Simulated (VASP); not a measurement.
GaP (zincblende type):

```
CELL_PARAMETERS angstrom
0.00000 2.71033 2.71033
2.71033 0.00000 2.71033
2.71033 2.71033 0.00000
ATOMIC_POSITIONS crystal
Ga 0.00000 0.00000 0.00000
P 0.25000 0.25000 0.25000
```

| Property | Result |
| --- | --- |
| Program | VASP 6.6.1 |
| Task | relaxation of cell and atoms |
| Functional | PBE |
| Potentials or basis | VASP PAW PBE potentials, release 64 (Ga_d, P) |
| Cutoff | 600 eV |
| k mesh | 11 × 11 × 11 |
| Occupations | fermi-dirac, width 0.02 eV |
| Spin | no spin polarisation |

At the start: pressure 3.9 GPa; volume 19.91 Å³/atom.

Question: How do energy, volume and symmetry change on relaxing?

Answer: Over 3 steps the energy falls by 11.2 meV/atom and the volume is 20.86 Å³/atom (+4.8 %); space group F-43m (No. 216, to 0.1 Å) before and after.

The path:
```tsv
step	energy change (eV)	largest force (eV/Å)	pressure (GPa)	volume (Å³)
1	0.0000	0.0000	3.92	39.82
2	-0.0173	0.0000	-1.64	42.69
3	-0.0224	0.0000	0.00	41.72
```

Final structure:
```cif
data_structure
_symmetry_space_group_name_H-M 'P 1'
_symmetry_Int_Tables_number 1
_cell_length_a 3.8932
_cell_length_b 3.8932
_cell_length_c 3.8932
_cell_angle_alpha 60.000
_cell_angle_beta 60.000
_cell_angle_gamma 60.000
_cell_volume 41.72
loop_
_atom_site_label
_atom_site_type_symbol
_atom_site_fract_x
_atom_site_fract_y
_atom_site_fract_z
_atom_site_occupancy
Ga1 Ga 0.00000 0.00000 0.00000 1
P1 P 0.25000 0.25000 0.25000 1
```

Caveat: an odd mesh through Γ misses points on the zone boundary, where band edges can lie.

Timing: the PBE cell relaxation behind this (2 atoms in its input) took 66 s (wall time) on one MPI rank of Intel Xeon 6975P-C (Granite Rapids). The command was `mpirun -np 1 vasp_std > vasp.out`. The host was shared with other jobs, which can slow a run.
